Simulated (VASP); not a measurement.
# P (I-4m2) in VASP: notebook

P is run at these levels: PBE; tasks: relaxation of cell and atoms, single point.

All numbers are computed with VASP 6.6.1; they aren't measurements. Logs are shortened: lines on timing, memory, paths and dates and some standing lists are left out, and cuts for length are marked.

**1. The cell of the first run**

It takes space group I-4m2 (No. 119, tetragonal). Conventional cell: a = 4.029 Å, b = 4.029 Å, c = 8.327 Å, α = 90.00°, β = 90.00°, γ = 90.00°. Within 2.8 Å of P (site symmetry 2mm) lie 3 P at 2.08 to 2.27 Å. Within 3.0 Å of P (site symmetry -4m2) lie 4 P at 2.27 Å.

The cell was generated, and may not be a known phase.

**2. Relaxation of cell and atoms, PBE**

Input file INCAR:

```
  ALGO = Normal
  EDIFF = 1E-6
  EDIFFG = -0.01
  ENCUT = 600
  GGA = PE
  IBRION = 2
  ISIF = 3
  ISMEAR = 0
  LASPH = T
  LCHARG = F
  LREAL = F
  LWAVE = F
  NELM = 60
  NSW = 100
  PREC = Accurate
  SIGMA = 0.1
```

Input file KPOINTS:

```
k-points
0
Gamma
  16 16 16
```

Input file POSCAR:

```
P
1.0
   -2.0143507669      2.0143507669      4.1634088197
    2.0143507669     -2.0143507669      4.1634088197
    2.0143507669      2.0143507669     -4.1634088197
P
3
Direct
    0.3750104478      0.3750104478      0.0000000000
    0.7500000000      0.2500000000      0.5000000000
    0.6249895522      0.6249895522      0.0000000000
```

Potentials or basis: VASP PAW PBE potentials, release 64 (P).

Launch:

```
$ cat potpaw_PBE.64/P/POTCAR > POTCAR
$ mpirun -np 1 vasp_std > vasp.out
```

OUTCAR:

```text
EDIFF = 1E-6
   EDIFFG = -0.01
   ENCUT = 600
   GGA = PE
   IBRION = 2
   ISIF = 3
   ISMEAR = 0
   LASPH = T
   LREAL = F
   NELM = 60
   NSW = 100
   PREC = Accurate

 ion  position               nearest neighbor table
   1  0.375  0.375  0.000-   3 2.08   2 2.27   2 2.27
   2  0.750  0.250  0.500-   1 2.27   3 2.27   1 2.27   3 2.27
   3  0.625  0.625  0.000-   1 2.08   2 2.27   2 2.27

  LATTYP: Found a body centered tetragonal cell.
 ALAT       =     4.0287015338
 C/A-ratio  =     2.0668737978

  Lattice vectors:

 A1 = (  -2.0143507669,   2.0143507669,   4.1634088197)
 A2 = (   2.0143507669,  -2.0143507669,   4.1634088197)
 A3 = (   2.0143507669,   2.0143507669,  -4.1634088197)

Analysis of symmetry for initial positions (statically):
=====================================================================
 Subroutine PRICEL returns:
 Original cell was already a primitive cell.

 Routine SETGRP: Setting up the symmetry group for a
 body centered tetragonal supercell.

 Subroutine GETGRP returns: Found  8 space group operations
 (whereof  8 operations were pure point group operations)
 out of a pool of 16 trial point group operations.

The static configuration has the point symmetry D_2d.

Analysis of symmetry for dynamics (positions and initial velocities):
=====================================================================
 Subroutine PRICEL returns:
 Original cell was already a primitive cell.

 Routine SETGRP: Setting up the symmetry group for a
 body centered tetragonal supercell.

 Subroutine GETGRP returns: Found  8 space group operations
 (whereof  8 operations were pure point group operations)
 out of a pool of 16 trial point group operations.

The dynamic configuration has the point symmetry D_2d.

 Subroutine INISYM returns: Found  8 space group operations
 (whereof  8 operations are pure point group operations),
 and found     1 'primitive' translations

----------------------------------------------------------------------------------------

                                     Primitive cell

  volume of cell :      67.5739

  direct lattice vectors                    reciprocal lattice vectors
    -2.014350767  2.014350767  4.163408820     0.000000000  0.248218934  0.120093899
     2.014350767 -2.014350767  4.163408820     0.248218934  0.000000000  0.120093899
     2.014350767  2.014350767 -4.163408820     0.248218934  0.248218934  0.000000000

  length of vectors
     5.044719122  5.044719122  5.044719122     0.275744780  0.275744780  0.351034583

  position of ions in fractional coordinates (direct lattice)
     0.375010448  0.375010448  0.000000000
     0.750000000  0.250000000  0.500000000
     0.624989552  0.624989552  0.000000000

  ion indices of the primitive-cell ions
   primitive index   ion index
                 1           1
                 2           2
                 3           3

----------------------------------------------------------------------------------------

 KPOINTS: k-points

Automatic generation of k-mesh.
 Grid dimensions read from file:
 generate k-points for:   16   16   16

 Generating k-lattice:

  Cartesian coordinates                     Fractional coordinates (reciprocal lattice)
     0.000000000  0.015513683  0.007505869     0.062500000  0.000000000  0.000000000
     0.015513683  0.000000000  0.007505869     0.000000000  0.062500000  0.000000000
     0.015513683  0.015513683  0.000000000     0.000000000  0.000000000  0.062500000

  Length of vectors
     0.017234049  0.017234049  0.021939661

  Shift w.r.t. Gamma in fractional coordinates (k-lattice)
     0.000000000  0.000000000  0.000000000

 Subroutine IBZKPT returns following result:
 ===========================================

 Found    349 irreducible k-points:

 Following reciprocal coordinates:
            Coordinates               Weight
  0.000000  0.000000  0.000000      1.000000
  0.062500  0.000000  0.000000      8.000000
  0.125000  0.000000  0.000000      8.000000
  0.187500  0.000000 -0.000000      8.000000
  0.250000  0.000000  0.000000      8.000000
  0.312500  0.000000  0.000000      8.000000
[... 16 lines left out ...]
 -0.125000  0.062500  0.000000     16.000000
 -0.062500  0.062500  0.000000      4.000000
 [... further k-points ...]
   k-points           NKPTS =    349   k-points in BZ     NKDIM =    349   number of bands    NBANDS=     11
   number of dos      NEDOS =    301   number of ions     NIONS =      3
   total plane-waves  NPLWV =  64000
   dimension x,y,z NGX =    40 NGY =   40 NGZ =   40
   dimension x,y,z NGXF=    80 NGYF=   80 NGZF=   80
   ions per type =               3
   NGX,Y,Z   is equivalent  to a cutoff of  13.18, 13.18, 13.18 a.u.
   NGXF,Y,Z  is equivalent  to a cutoff of  26.36, 26.36, 26.36 a.u.
 SYSTEM =  unknown system
   PREC   = accura    normal or accurate (medium, high low for compatibility)
   ISTART =      0    job   : 0-new  1-cont  2-samecut
   ICHARG =      2    charge: 1-file 2-atom 10-const
   ISPIN  =      1    spin polarized calculation?
   LNONCOLLINEAR =      F non collinear calculations
   LSORBIT =      F    spin-orbit coupling
   LASPH  =      T    aspherical Exc in radial PAW
   ENCUT  =  600.0 eV  44.10 Ry    6.64 a.u.  10.08 10.08 10.08*2*pi/ulx,y,z
   NELM   =     60;   NELMIN=  2; NELMDL= -5     # of ELM steps
   EDIFF  = 0.1E-05   stopping-criterion for ELM
   LREAL  =      F    real-space projection
   EDIFFG = -.1E-01   stopping-criterion for IOM
   NSW    =    100    number of steps for IOM
   IBRION =      2    ionic relax: 0-MD 1-quasi-New 2-CG
   NFREE  =      1    steps in history (QN), initial steepest desc. (CG)
   ISIF   =      3    stress and relaxation
   ISYM   =      2    0-nonsym 1-usesym 2-fastsym
   POTIM  = 0.5000    time-step for ionic-motion
   TEBEG  =    0.0;   TEEND  =   0.0 temperature during run
   PSTRESS=    0.0 pullay stress
   NELECT =      15.0000    total number of electrons
   NUPDOWN=      -1.0000    fix difference up-down
   EMIN   =  10.00;   EMAX   =-10.00  energy-range for DOS
   EFERMI =   0.00;   METHOD = LEGACY
   ISMEAR =     0;   SIGMA  =   0.10  broadening in eV -4-tet -1-fermi 0-gaus
   EFERMI_NEDOS =   21; number of points for ismear=-14 and -15
   IALGO  =     38    algorithm
   IMIX   =      4    mixing-type and parameters
     AMIX     =   0.40;   BMIX     =  1.00
     AMIX_MAG =   1.60;   BMIX_MAG =  1.00
  volume/ion in A,a.u.               =      22.52       152.00
  Fermi-wavevector in a.u.,A,eV,Ry     =   0.991240  1.873172 13.368497  0.982557
  Thomas-Fermi vector in A             =   2.122967
   LORBIT       =      0    0 simple, 1 ext, 2 COOP (PROOUT), +10 PAW based schemes
   GGA     = PE    functional components
   LHFCALC =     F    Hartree Fock is set to
   AEXX    =    0.0000 exact exchange contribution
   IVDW    =     0    specifies the selected vdW correction
   LEPSILON=     F    determine dielectric tensor
   LRPA    =     F    only Hartree local field effects (RPA)
 conjugate gradient relaxation of ions
 non-spin polarized calculation
 Gauss-broadening in eV      SIGMA  =   0.10
  energy-cutoff  :      600.00
  volume of cell :       67.57
 maximum number of plane-waves:      2285
   NGX = 21   NGY = 21   NGZ = 21

--------------------------------------- Ionic step        1  -------------------------------------------

 number of electron      14.9999999 magnetization

 Free energy of the ion-electron system (eV)
  ---------------------------------------------------
  ext. energy  EPLUGINS =         0.00000000
  ---------------------------------------------------
  free energy    TOTEN  =       -14.52154339 eV

  energy without entropy =      -14.51516097  energy(sigma->0) =      -14.51835218

------------------------ aborting loop because EDIFF is reached ----------------------------------------

  FORCE on cell =-STRESS in cart. coord.  units (eV):
  Direction    XX          YY          ZZ          XY          YZ          ZX
  --------------------------------------------------------------------------------------
  -------------------------------------------------------------------------------------
  Total       -0.3115177     -0.3115177      0.0973027      0.0000000      0.0000000      0.0000000
  in kB       -7.3860819     -7.3860819      2.3070467      0.0000000      0.0000000      0.0000000
  external PRESSURE =      -4.1550390 kB  Pullay stress =       0.0000000 kB

 VOLUME and BASIS-vectors are now :
 -----------------------------------------------------------------------------
  energy-cutoff  :      600.00
  volume of cell :       67.57
      direct lattice vectors                 reciprocal lattice vectors
    -2.014350767  2.014350767  4.163408820     0.000000000  0.248218934  0.120093899
     2.014350767 -2.014350767  4.163408820     0.248218934  0.000000000  0.120093899
     2.014350767  2.014350767 -4.163408820     0.248218934  0.248218934  0.000000000
[... 186 lines left out ...]
 POSITION                                       TOTAL-FORCE (eV/Angst)
 -----------------------------------------------------------------------------------
      0.00000      0.00000      3.18833        -0.000000      0.000000      0.039381
      0.00000      1.98545      2.11233         0.000000     -0.000000      0.000000
      1.98545      1.98545      1.03632        -0.000000      0.000000     -0.039381
 -----------------------------------------------------------------------------------
    total drift:                                0.000000     -0.000000      0.000000

  FREE ENERGIE OF THE ION-ELECTRON SYSTEM (eV)
  ---------------------------------------------------
  free  energy   TOTEN  =       -14.5304833449 eV

  energy  without entropy=      -14.5245598189  energy(sigma->0) =      -14.52752158

--------------------------------------- Ionic step        7  -------------------------------------------

 number of electron      14.9999999 magnetization

 Free energy of the ion-electron system (eV)
  ---------------------------------------------------
  ext. energy  EPLUGINS =         0.00000000
  ---------------------------------------------------
  free energy    TOTEN  =       -14.53072889 eV

  energy without entropy =      -14.52468033  energy(sigma->0) =      -14.52770461

 E-fermi :   4.3249     XC(G=0):  -8.9328

 val. band max:        4.3244148006   @ k =  -0.4375  -0.4375   0.2500
 cond. band min:       4.3331795557   @ k =  -0.3750  -0.3750   0.2500
 fundamental gap:      0.0087647551
 Fermi energy:         4.3249062917

 k-point     1 :       0.0000    0.0000    0.0000
  band No.  band energies     occupation
      1     -10.4204      2.00000
      2      -4.3279      2.00000
      3      -4.1709      2.00000
      4      -0.5908      2.00000
      5      -0.5908      2.00000
      6       2.9734      2.00000
      7       2.9734      2.00000
      8       3.3489      2.00000
      9       3.3908      2.00000
     10       8.1465      0.00000
     11       8.8056      0.00000

 k-point     2 :       0.0625    0.0000    0.0000
  band No.  band energies     occupation
      1     -10.3909      2.00000
      2      -4.6247      2.00000
      3      -3.9291      2.00000
      4      -0.6623      2.00000
      5      -0.5887      2.00000
      6       2.8618      2.00000
      7       3.0014      2.00000
      8       3.4123      2.00000
      9       3.5778      2.00000
     10       8.1853      0.00000
     11       8.9315      0.00000
[... 295 lines left out ...]
 k-point    24 :      -0.0625    0.0625    0.0000
  band No.  band energies     occupation
      1     -10.3730      2.00000
      2      -4.4024      2.00000
      3      -4.2166      2.00000
      4      -0.6802      2.00000
      5      -0.6206      2.00000
      6       2.8658      2.00000
      7       2.8792      2.00000
      8       3.5875      2.00000
      9       3.6543      2.00000
     10       8.2168      0.00000
     11       9.0054      0.00000

 [... further k-points ...]

------------------------ aborting loop because EDIFF is reached ----------------------------------------

  FORCE on cell =-STRESS in cart. coord.  units (eV):
  Direction    XX          YY          ZZ          XY          YZ          ZX
  --------------------------------------------------------------------------------------
  -------------------------------------------------------------------------------------
  Total       -0.0076737     -0.0076737     -0.0081391      0.0000000      0.0000000      0.0000000
  in kB       -0.1837829     -0.1837829     -0.1949287      0.0000000      0.0000000      0.0000000
  external PRESSURE =      -0.1874982 kB  Pullay stress =       0.0000000 kB

 VOLUME and BASIS-vectors are now :
 -----------------------------------------------------------------------------
  energy-cutoff  :      600.00
  volume of cell :       66.90
      direct lattice vectors                 reciprocal lattice vectors
    -1.987480147  1.987480147  4.233948489     0.000000000  0.251574840  0.118093076
     1.987480147 -1.987480147  4.233948489     0.251574840  0.000000000  0.118093076
     1.987480147  1.987480147 -4.233948489     0.251574840  0.251574840  0.000000000

 POSITION                                       TOTAL-FORCE (eV/Angst)
 -----------------------------------------------------------------------------------
      0.00000      0.00000      3.19801        -0.000000      0.000000      0.005512
     -0.00000      1.98748      2.11697         0.000000     -0.000000     -0.000000
      0.00000      0.00000      5.26989        -0.000000      0.000000     -0.005512
 -----------------------------------------------------------------------------------
    total drift:                                0.000000     -0.000000     -0.000000

  FREE ENERGIE OF THE ION-ELECTRON SYSTEM (eV)
  ---------------------------------------------------
  free  energy   TOTEN  =       -14.5307288886 eV

  energy  without entropy=      -14.5246803332  energy(sigma->0) =      -14.52770461

 reached required accuracy - stopping structural energy minimisation
```

It took 33 min on 1 thread of Intel Xeon 8259CL, shared host; peak memory 0.4 GiB.

What came out:

```yaml
Free_energy: -14.5307 eV
Relaxed_volume: 22.30 Å³/atom
Relaxed_cell: a = 5.082 Å, b = 5.082 Å, c = 5.082 Å, α = 133.96°, β = 133.96°, γ = 67.16°
Space_group_after_relaxing_to_0.1_Å: I-4m2 (No. 119)
Energy_gained_by_relaxing: 3.1 meV/atom
Ionic_steps: 7
Pressure_after_relaxing: 0.0 GPa
Largest_force_after_relaxing: 0.006 eV/Å
Band_gap_on_the_k_mesh: zero (an odd number of electrons rules out a gap without spin polarisation)
```

Forces in eV/Å, atoms in the order of the input:
```
P    0.000  0.000  0.006
P    0.000  0.000  0.000
P    0.000  0.000 -0.006
```

The path:
| step | energy change (eV) | largest force (eV/Å) | pressure (GPa) | volume (Å³) |
| --- | --- | --- | --- | --- |
| 1 | 0.0000 | 0.1588 | -0.42 | 67.57 |
| 2 | -0.0042 | 0.0158 | 0.07 | 67.00 |
| 3 | -0.0051 | 0.0943 | 0.44 | 66.60 |
| 4 | -0.0074 | 0.0270 | 0.37 | 66.54 |
| 5 | -0.0086 | 0.0605 | 0.29 | 66.45 |
| 6 | -0.0089 | 0.0394 | 0.18 | 66.61 |
| 7 | -0.0092 | 0.0055 | -0.02 | 66.90 |

Final structure:
```
P
1.0
    -1.98748    1.98748    4.23395
     1.98748   -1.98748    4.23395
     1.98748    1.98748   -4.23395
P
3
Direct
  0.37766 0.37766 0.00000
  0.75000 0.25000 0.50000
  0.62234 0.62234 0.00000
```

Caveat: an odd number of electrons without spin polarisation forces a metal; a magnetic or distorted state may lie lower.

**3. Single point, PBE**

Input file INCAR:

```
PREC     = Accurate       # precision mode
ENCUT    = 520            # plane-wave cutoff, eV
EDIFF    = 1E-6           # SCF threshold, eV
ISMEAR   = 0              # smearing method
SIGMA    = 0.1            # smearing width, eV
LREAL    = False          # projectors in reciprocal space
LASPH    = True           # aspherical terms in the spheres
NELM     = 80             # most SCF steps
ALGO     = Normal         # electronic algorithm
ISIF     = 2              # what is computed and relaxed
LWAVE    = False          # write WAVECAR
LCHARG   = False          # write CHGCAR
GGA      = PE             # functional
NBANDS   = 14             # bands
```

Input file KPOINTS:

```
regular mesh
0
Gamma
  8 8 8
```

POSCAR is that of step 2.

Potentials or basis: VASP PAW PBE potentials, release 64 (P).

Launch:

```
$ cat potpaw_PBE.64/P/POTCAR > POTCAR
$ mpirun -np 1 vasp_std > vasp.out
```

It took 32 s on 1 thread of Intel Xeon 6975P-C (Granite Rapids), shared host; peak memory 0.23 GiB.

The run converged. Its results:

| Item | Value |
| --- | --- |
| Free energy | -14.5314 eV |
| Pressure | -0.2 GPa |
| Largest force | 0.017 eV/Å |
| Band gap on the k mesh | zero (an odd number of electrons rules out a gap without spin polarisation) |

Forces in eV/Å, atoms in the order of the input:
```
P    0.000  0.000  0.017
P    0.000  0.000  0.000
P    0.000  0.000 -0.017
```

Stress tensor (GPa, compression positive):
```
-0.18  0.00  0.00
 0.00 -0.18  0.00
 0.00  0.00 -0.27
```

Levels at points of the mesh, in eV from the Fermi level:
| k point | band 5 | band 6 | band 7 | band 8 | band 9 | band 10 |
| --- | --- | --- | --- | --- | --- | --- |
| (0.00, 0.00, 0.00) | -4.79 | -1.17 | -1.17 | -0.88 | -0.88 | 4.05 |
| (0.50, 0.00, 0.00) | -4.74 | -1.45 | -0.79 | -0.46 | 2.28 | 3.64 |
| (0.50, 0.50, 0.00) | -4.97 | -2.98 | 0.06 | 0.99 | 2.90 | 3.06 |
| (0.50, 0.50, 0.50) | -2.97 | -2.85 | -1.15 | 1.06 | 1.06 | 3.54 |

Caveat: an odd number of electrons without spin polarisation forces a metal; a magnetic or distorted state may lie lower.
